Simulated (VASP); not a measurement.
Write the native input for VASP 6.6.1 that does the following.

- Task: single point
- Functional: r2SCAN
- Potentials or basis: VASP PAW PBE potentials, release 64 (Na_pv, I)
- Cutoff: 520 eV
- k mesh: 8 × 8 × 8
- Occupations: gaussian, width 0.01 eV
- Spin: no spin polarisation
- Dipole correction: no
- Further INCAR settings: ALGO = Normal; EDIFF = 1e-06; NBANDS = 14

Crystal: NaI.

```xyz
2
Lattice="-0.0904 3.2296 3.2296 3.2296 -0.0904 3.2296 3.1392 3.1392 0.0000" Properties=species:S:1:pos:R:3 pbc="T T T"
Na    0.0000    0.0000    0.0000
I     3.1392    3.1392    3.2296
```

This cell differs from its parent crystal: shear xy strain -5.6%.

One way to write it, as run:

POSCAR

```
NaI
1.0
   -0.0904295849      3.2296280330      3.2296280330
    3.2296280330     -0.0904295849      3.2296280330
    3.1391984481      3.1391984481      0.0000000000
Na I
1 1
Direct
    0.0000000000      0.0000000000      0.0000000000
    0.5000000000      0.5000000000      0.5000000000
```

INCAR.step1

```
  PREC = Accurate
  ENCUT = 520
  ISMEAR = 0
  SIGMA = 0.01
  LREAL = False
  LASPH = True
  NELM = 60
  NBANDS = 14
  GGA = PE
  ALGO = Normal
  EDIFF = 1E-4
  LWAVE = True
  LCHARG = False
```

INCAR.step2

```
  PREC = Accurate
  ENCUT = 520
  EDIFF = 1E-6
  ISMEAR = 0
  SIGMA = 0.01
  LREAL = False
  LASPH = True
  NELM = 60
  ALGO = Normal
  ISIF = 2
  LWAVE = False
  LCHARG = True
  METAGGA = R2SCAN
  LMIXTAU = True
  LELF = True
  LVHAR = True
  NBANDS = 14
  ISTART = 1
```

KPOINTS

```
Automatic mesh
0
Gamma
  8 8 8
```

Potentials or basis: VASP PAW PBE potentials, release 64 (Na_pv, I).

Command:

```console
$ cat potpaw_PBE.64/Na_pv/POTCAR potpaw_PBE.64/I/POTCAR > POTCAR
$ cp INCAR.step1 INCAR
$ mpirun -np 1 vasp_std > vasp.out
$ cp INCAR.step2 INCAR
$ mpirun -np 1 vasp_std > vasp.out
```

Results of the run:

| Quantity | Value |
| --- | --- |
| Pressure | 0.0 GPa |
| Band gap on the k mesh | 4.31 eV |

Caveat: the cell differs from its parent crystal (shear xy strain -5.6%); the PAW data sets were made with another functional, which shifts forces and pressure a little; spin-orbit coupling is left out, which moves the levels of the heavy elements.

It took 3.2 min on 1 thread of AMD EPYC 9R45 96-Core Processor (Zen 5), with other jobs on the host, peak memory 0.24 GiB.
